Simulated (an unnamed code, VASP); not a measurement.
**MnO in VASP and in the unnamed code**

Contents of INCAR:

```
SYSTEM = MnO
  PREC = Accurate
  ENCUT = 700
  EDIFF = 1E-6
  ISMEAR = 0
  SIGMA = 0.05
  LREAL = .False.
  LASPH = .True.
  NELM = 200
  ALGO = Normal
  ISIF = 2
  LWAVE = .False.
  LCHARG = .False.
  ISPIN = 2
  MAGMOM = 4.7 -4.7 0 0
  LORBIT = 11
  LMAXMIX = 4
  LDAU = .True.
  LDAUTYPE = 2
  LDAUL = 2 -1
  LDAUU = 6 0
  LDAUJ = 0 0
  LDAUPRINT = 1
  GGA = CA
  NBANDS = 33
  GGA_COMPAT = .False.
```

File KPOINTS:

```
regular mesh
0
Gamma
  7 7 7
  0 0 0
```

Contents of POSCAR:

```
MnO
1.0
    2.6723886600      0.0000000000      2.6723886600
    0.0000000000      2.6723886600      2.6723886600
    0.0000000000      0.0000000000      5.3447773200
Mn O
2 2
Direct
    0.0000000000      0.0000000000      0.0000000000
    0.0000000000      0.0000000000      0.5000000000
    0.5000000000      0.5000000000      0.7500000000
    0.5000000000      0.5000000000      0.2500000000
```

Input for the unnamed code:

```yaml
crystal:
  lattice:
    - [2.67238866, 0.0, 2.67238866]
    - [0.0, 2.67238866, 2.67238866]
    - [0.0, 0.0, 5.34477732]
  atoms:
    - { symbol: Mn, position: [0.0, 0.0, 0.0], spin: 5.0 }
    - { symbol: O, position: [0.5, 0.5, 0.75] }
    - { symbol: Mn, position: [0.0, 0.0, 0.5], spin: -5.0 }
    - { symbol: O, position: [0.5, 0.5, 0.25] }
basis:
  ecutwfc: 420
  ecutrho_ratio: 4
kpoints:
  mp_grid: { grid: [7, 7, 7] }
hamiltonian:
  xc: lda
  hubbard:
    sites:
      - { site: 0, l: d, u_eff: 6.0, starting_ns: [{ spin: up, occupation_matrix: s0up }, { spin: down, occupation_matrix: s0down }] }
      - { site: 2, l: d, u_eff: 6.0, starting_ns: [{ spin: up, occupation_matrix: s2up }, { spin: down, occupation_matrix: s2down }] }
    occupation_matrices:
      s0up:
        matrix:
          - [0.97, 0.0, 0.0, 0.0, 0.0]
          - [0.0, 0.97, 0.0, 0.0, 0.0]
          - [0.0, 0.0, 0.97, 0.0, 0.0]
          - [0.0, 0.0, 0.0, 0.97, 0.0]
          - [0.0, 0.0, 0.0, 0.0, 0.97]
      s0down:
        matrix:
          - [0.02, 0.0, 0.0, 0.0, 0.0]
          - [0.0, 0.02, 0.0, 0.0, 0.0]
          - [0.0, 0.0, 0.02, 0.0, 0.0]
          - [0.0, 0.0, 0.0, 0.02, 0.0]
          - [0.0, 0.0, 0.0, 0.0, 0.02]
      s2up:
        matrix:
          - [0.02, 0.0, 0.0, 0.0, 0.0]
          - [0.0, 0.02, 0.0, 0.0, 0.0]
          - [0.0, 0.0, 0.02, 0.0, 0.0]
          - [0.0, 0.0, 0.0, 0.02, 0.0]
          - [0.0, 0.0, 0.0, 0.0, 0.02]
      s2down:
        matrix:
          - [0.97, 0.0, 0.0, 0.0, 0.0]
          - [0.0, 0.97, 0.0, 0.0, 0.0]
          - [0.0, 0.0, 0.97, 0.0, 0.0]
          - [0.0, 0.0, 0.0, 0.97, 0.0]
          - [0.0, 0.0, 0.0, 0.0, 0.97]
    ns_hold: { iters: 8 }
scf:
  occupations: { method: gaussian, width: 0.05 }
  lower_state_search: "off"
  max_iter: 150
output:
  forces: true
  stress: true
  eigenvalues: true
  populations: true
  hubbard: { sites: [{ site: 0, l: d }, { site: 2, l: d }] }
  write_density: true
  write_potential: true
  elf: true
  volumetric_format: npy
magnetization:
  spin_polarized: true
```

Alike in both runs: task single point; functional LDA; k mesh 7 × 7 × 7; occupations gaussian, width 0.05 eV; collinear spin; Hubbard terms Mn d U = 6.0 eV.

```csv
,VASP,unnamed code
version,VASP 6.6.1,unnamed code
potentials or method,"VASP PAW LDA potentials, release 64 (Mn_sv, O)","scalar-relativistic, plane waves, PAW"
plane-wave cutoff (eV),700,420
valence electrons in the cell,42,42
```

VASP gave:

| Property | Result |
| --- | --- |
| gap on the k mesh at the Fermi level (eV) | 2.16 |
| least direct gap on the mesh (eV) | 3.22 |
| pressure (GPa) | 1.0 |
| net moment per atom (μB) | 0.00 |
| size of the moment on the site where the two differ most (μB) | 4.46 |

Which values does the unnamed code return?

gap on the k mesh at the Fermi level (eV): 1.98; least direct gap on the mesh (eV): 3.13; pressure (GPa): 8.3; net moment per atom (μB): 0.00; size of the moment on the site where the two differ most (μB): 4.27.

LDA's correlation is that of Perdew and Zunger in VASP and of Perdew and Wang (1992) in the unnamed code. Site moments also hang on the region over which each program counts them. The programs project onto different local orbitals, so the same U acts differently, and such runs can settle in different states.

Time and hardware:

- unnamed code: 1.4 s of wall time on 2 threads of an Intel Xeon 6975P-C (Granite Rapids), started by `dft run input.yaml --threads 2 --pin off --max-ram 3072MiB --backend cpu --events-out ev --progress --plain --runs-dir out`.

Each run was timed once on a host shared with other jobs, which can slow it. A time includes anything else that the run computed. The unnamed code was a development build. These times show the scale of the cost.
